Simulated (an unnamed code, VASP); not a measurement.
# Two plane-wave programs on AgI

```
I Ag
1.0
     4.68002    0.00000    0.00000
    -2.34001    4.05302    0.00000
     0.00000    0.00000    7.66749
I Ag
2 2
Direct
  0.33333 0.66667 0.50000
  0.66667 0.33333 0.00000
  0.33333 0.66667 0.13000
  0.66667 0.33333 0.63000
```

Alike in both runs: task single point; functional LDA; k mesh 7 × 7 × 4; occupations fermi-dirac, width 0.05 eV; no spin polarisation.

|  | VASP | unnamed code |
| --- | --- | --- |
| version | VASP 6.6.1 | unnamed code |
| potentials or method | VASP PAW LDA potentials, release 64 (I, Ag) | unnamed-code PAW |
| plane-wave cutoff (eV) | 500 | 420 |
| valence electrons in the cell | 36 | 72 |

The unnamed code gave:

```
gap on the k mesh at the Fermi level (eV)                     : 1.09
least direct gap on the mesh (eV)                             : 1.09
pressure (GPa)                                                : -3.8
traceless stress, the component that is largest in VASP (GPa) : 0.11
rms of the force components (eV/Å)                            : 0.034
```

Problem. Estimate VASP's values.

Solution. gap on the k mesh at the Fermi level (eV): 1.12; least direct gap on the mesh (eV): 1.12; pressure (GPa): -3.8; traceless stress, the component that is largest in VASP (GPa): 0.11; rms of the force components (eV/Å): 0.034.

LDA's correlation is that of Perdew and Zunger in VASP and of Perdew and Wang (1992) in the unnamed code. Atom by atom the forces differ by 0.000 eV/Å (rms over components). VASP's potentials hold 36 valence electrons a cell and the unnamed code's 72, so a difference there can come from the potentials and not from the codes.

Neither program's run includes spin-orbit coupling. Noted on the unnamed code's run: odd divisions of the mesh miss points on the zone boundary, where band edges often lie, so the gap on the mesh can be too wide.

Cost of the runs:

- unnamed code: 5.7 s of wall time on 2 threads of an Intel Xeon at 2.7 GHz, started by `dft run input.yaml --threads 2 --pin off --max-ram 5632MiB --backend cpu --events-out ev --progress --plain --runs-dir out`.

Each time is that of a single run on a host shared with other jobs, which can slow it. A time includes anything else that the run computed. The unnamed code was a development build.
